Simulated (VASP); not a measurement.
# Se (P6/mmm) in VASP: a series of runs, part 2 of 2

VASP 6.6.1. Earlier steps stand in the parts before.

**3. Single point, PBE (12.24 Å³/atom)**

This run uses another cell than the first one, of 12.24 Å³/atom.

File INCAR:

```
SYSTEM = Se
ALGO = Normal
EDIFF = 1E-6
ENCUT = 500
GGA = PE
GGA_COMPAT = .False.
ISIF = 2
ISMEAR = -1
LASPH = .True.
LCHARG = .True.
LELF = .True.
LREAL = .False.
LVHAR = .True.
LWAVE = .False.
NBANDS = 9
NELM = 120
PREC = Accurate
SIGMA = 0.1
```

File KPOINTS:

```
k-points
0
Gamma
  16 16 15
  0 0 0
```

File POSCAR:

```
Se
1.0
    2.4837992471      0.0000000000      0.0000000000
   -1.2418996235      2.1510332459      0.0000000000
    0.0000000000      0.0000000000      2.2908341721
Se
1
Direct
    0.0000000000      0.0000000000      0.0000000000
```

Potentials or basis: VASP PAW PBE potentials, release 64 (Se).

On the command line:

```
$ cat potpaw_PBE.64/Se/POTCAR > POTCAR
$ mpirun -np 1 vasp_std > vasp.out
```

OUTCAR:

```text
SYSTEM = Se
   EDIFF = 1E-6
   ENCUT = 500
   GGA = PE
   ISIF = 2
   ISMEAR = -1
   LASPH = .True.
   LREAL = .False.
   NELM = 120
   PREC = Accurate

 ion  position               nearest neighbor table
   1  0.000  0.000  0.000-

  LATTYP: Found a hexagonal cell.
 ALAT       =     2.4837992471
 C/A-ratio  =     0.9223105188

  Lattice vectors:

 A1 = (   2.4837992471,   0.0000000000,   0.0000000000)
 A2 = (  -1.2418996235,   2.1510332459,   0.0000000000)
 A3 = (   0.0000000000,   0.0000000000,   2.2908341721)

Analysis of symmetry for initial positions (statically):
=====================================================================
 Subroutine PRICEL returns:
 Original cell was already a primitive cell.

 Routine SETGRP: Setting up the symmetry group for a
 hexagonal supercell.

 Subroutine GETGRP returns: Found 24 space group operations
 (whereof 24 operations were pure point group operations)
 out of a pool of 24 trial point group operations.

The static configuration has the point symmetry D_6h.

Analysis of symmetry for dynamics (positions and initial velocities):
[... 154 lines left out ...]
  energy without entropy =       -0.51697277  energy(sigma->0) =       -0.52338900

 E-fermi :  13.8653     XC(G=0): -12.9643

 val. band max:       13.8533987954   @ k =   0.2500   0.1250   0.3333
 cond. band min:      13.9099955799   @ k =   0.1875   0.0000   0.2667
 fundamental gap:      0.0565967845
 Fermi energy:        13.8653315485

 k-point     1 :       0.0000    0.0000    0.0000
  band No.  band energies     occupation
      1      -9.2509      2.00000
      2      17.3701      0.00000
      3      18.4624      0.00000
      4      18.4624      0.00000
      5      21.1764      0.00000
      6      26.1391      0.00000
      7      26.1391      0.00000
      8      29.0480      0.00000
      9      29.2083      0.00000
[... 265 lines left out ...]
 k-point    24 :       0.2500    0.1875    0.0000
  band No.  band energies     occupation
      1      -4.8385      2.00000
      2       5.4323      2.00000
      3       8.7909      2.00000
      4      21.1166      0.00000
      5      25.6345      0.00000
      6      27.4803      0.00000
      7      31.4519      0.00000
      8      33.4204      0.00000
      9      37.1294      0.00000

 [... further k-points ...]
[... 5 lines left out ...]
  --------------------------------------------------------------------------------------
  -------------------------------------------------------------------------------------
  Total       10.8043931     10.8043931     10.8321572      0.0000000      0.0000000      0.0000000
  in kB     1414.3395752   1414.3395752   1417.9740015      0.0000000      0.0000000      0.0000000
  external PRESSURE =    1415.5510506 kB  Pullay stress =       0.0000000 kB

 VOLUME and BASIS-vectors are now :
 -----------------------------------------------------------------------------
  energy-cutoff  :      500.00
  volume of cell :       12.24
      direct lattice vectors                 reciprocal lattice vectors
     2.483799247  0.000000000  0.000000000     0.402609028  0.232446431  0.000000000
    -1.241899623  2.151033246  0.000000000     0.000000000  0.464892861  0.000000000
     0.000000000  0.000000000  2.290834172     0.000000000  0.000000000  0.436522212

 POSITION                                       TOTAL-FORCE (eV/Angst)
 -----------------------------------------------------------------------------------
      0.00000      0.00000      0.00000         0.000000      0.000000      0.000000
 -----------------------------------------------------------------------------------
    total drift:                               -0.000000      0.000000      0.000000

  FREE ENERGIE OF THE ION-ELECTRON SYSTEM (eV)
  ---------------------------------------------------
  free  energy   TOTEN  =        -0.5298052192 eV

  energy  without entropy=       -0.5169727738  energy(sigma->0) =       -0.52338900
```

stdout:

```text
POSCAR found type information on POSCAR Se
 POSCAR found :  1 types and       1 ions
 scaLAPACK will be used
 LDA part: xc-table for (Slater+PW92), standard interpolation
 POSCAR, INCAR and KPOINTS ok, starting setup
 FFT: planning ... GRIDC
 FFT: planning ... GRID_SOFT
 FFT: planning ... GRID
 WAVECAR not read
 entering main loop
```

Run time: 14 s. Hardware: 1 thread of Intel Xeon 8481C, shared host; peak memory 0.14 GiB.

Results:

| Item | Value |
| --- | --- |
| Free energy | -0.5298 eV |
| Pressure | 141.6 GPa |
| Band gap on the k mesh | zero (bands 3 and 4 overlap by 13.95 eV) |

Levels at points of the mesh, in eV from the Fermi level:
| k point | band 1 | band 2 | band 3 | band 4 | band 5 | band 6 | band 7 |
| --- | --- | --- | --- | --- | --- | --- | --- |
| (0.00, 0.00, 0.00) | -23.12 | 3.50 | 4.60 | 4.60 | 7.31 | 12.27 | 12.27 |
| (0.50, 0.00, 0.00) | -16.78 | -12.99 | -0.63 | 4.80 | 8.26 | 16.14 | 16.46 |

Caveat: the cell stands under pressure.

**4. Relaxation of shape and atoms at fixed volume, PBE**

This run uses another cell than the first one, of 10.01 Å³/atom.

File INCAR:

```
  PREC = Accurate
  ENCUT = 500
  EDIFF = 1E-7
  ISMEAR = -1
  SIGMA = 0.1
  LREAL = False
  LASPH = True
  NELM = 120
  ALGO = Normal
  ISIF = 4
  LWAVE = False
  LCHARG = False
  GGA = PE
  IBRION = 2
  NSW = 50
  EDIFFG = -0.005
  GGA_COMPAT = False
  NELMIN = 4
```

File KPOINTS:

```
Automatic mesh
0
Gamma
  16 16 15
```

File POSCAR:

```
Se
1.0
    2.4001358564      0.0000000000      0.0000000000
   -1.2000679282      2.0785786242      0.0000000000
    0.0000000000      0.0000000000      2.0072654491
Se
1
Direct
    0.0000000000      0.0000000000      0.0000000000
```

On the command line:

```
$ cat potpaw_PBE.64/Se/POTCAR > POTCAR
$ mpirun -np 1 vasp_std > vasp.out
```

Run time: 56 s. Hardware: 1 thread of Intel Xeon 8481C, shared host; peak memory 0.13 GiB.

Results (log left out):

```
Free energy             : 2.2757 eV
Pressure after relaxing : 280.5 GPa
Band gap on the k mesh  : zero (bands 3 and 4 overlap by 18.31 eV)
```

Final structure:
```yaml
crystal:
  lattice:
    - [2.31634, 0.00000, 0.00000]
    - [-1.15817, 2.00601, 0.00000]
    - [0.00000, 0.00000, 2.15511]
  atoms:
    - { symbol: Se, position: [0.00000, 0.00000, 0.00000] }
```

Levels at points of the mesh, in eV from the Fermi level:
```tsv
k point	band 1	band 2	band 3	band 4	band 5	band 6
(0.00, 0.00, 0.00)	-26.42	4.02	6.45	6.45	7.18	12.97
(0.50, 0.00, 0.00)	-18.17	-15.72	-0.44	4.67	10.59	17.28
```

**5. Single point, PBE**

This run uses another cell than the first one, of 8.90 Å³/atom.

File INCAR:

```
SYSTEM = Se
ALGO = Normal
EDIFF = 1E-6
ENCUT = 500
GGA = PE
GGA_COMPAT = .False.
ISIF = 2
ISMEAR = -1
LASPH = .True.
LCHARG = .False.
LREAL = .False.
LWAVE = .False.
NBANDS = 9
NELM = 120
PREC = Accurate
SIGMA = 0.1
```

File KPOINTS:

```
k-points
0
Gamma
  16 16 15
  0 0 0
```

File POSCAR:

```
Se
1.0
    2.2270273108      0.0000000000      0.0000000000
   -1.1135136554      1.9286622261      0.0000000000
    0.0000000000      0.0000000000      2.0723964945
Se
1
Direct
    0.0000000000      0.0000000000      0.0000000000
```

On the command line:

```
$ cat potpaw_PBE.64/Se/POTCAR > POTCAR
$ mpirun -np 1 vasp_std > vasp.out
```

Run time: 8.6 s. Hardware: 1 thread of Intel Xeon 8481C, shared host; peak memory 0.13 GiB.

The run converged. Its results:

* Free energy: 4.6353 eV
* Pressure: 410.7 GPa
* Band gap on the k mesh: zero (bands 3 and 4 overlap by 19.91 eV)

Stress tensor (GPa, compression positive):
```
410.47   0.00   0.00
  0.00 410.47   0.00
  0.00   0.00 411.25
```

Levels at points of the mesh, in eV from the Fermi level:
| k point | band 1 | band 2 | band 3 | band 4 | band 5 | band 6 |
| --- | --- | --- | --- | --- | --- | --- |
| (0.00, 0.00, 0.00) | -28.67 | 4.48 | 7.21 | 7.57 | 7.57 | 13.33 |
| (0.50, 0.00, 0.00) | -19.19 | -17.55 | -0.43 | 4.55 | 12.27 | 17.95 |

Caveat: the cell stands under pressure.

**6. Overview**

```tsv
task	cell	gap on the mesh (eV)	pressure (GPa)
single point	a = 2.633, b = 2.633, c = 2.409 Å, angles 90.0, 90.0, 120.0°, 1 atom	none	71.6
single point	a = 2.484, b = 2.484, c = 2.291 Å, angles 90.0, 90.0, 120.0°, 1 atom	none	141.6
relaxation of shape and atoms at fixed volume	relaxed from a = 2.400, b = 2.400, c = 2.007 Å, angles 90.0, 90.0, 120.0°, 1 atom	none	280.5
single point	a = 2.227, b = 2.227, c = 2.072 Å, angles 90.0, 90.0, 120.0°, 1 atom	none	410.7
```

Alike in all rows: level PBE; potentials or basis VASP PAW PBE potentials, release 64 (Se); no spin polarisation; k mesh 16 × 16 × 15; cutoff (eV) 500; smearing fermi-dirac 0.1 eV.

Caveats: the cell stands under pressure (at least some runs).

Absolute energies hang on the potentials; compare differences alone.

The gap in the log of VASP goes by the Fermi energy; the results here count the filled bands.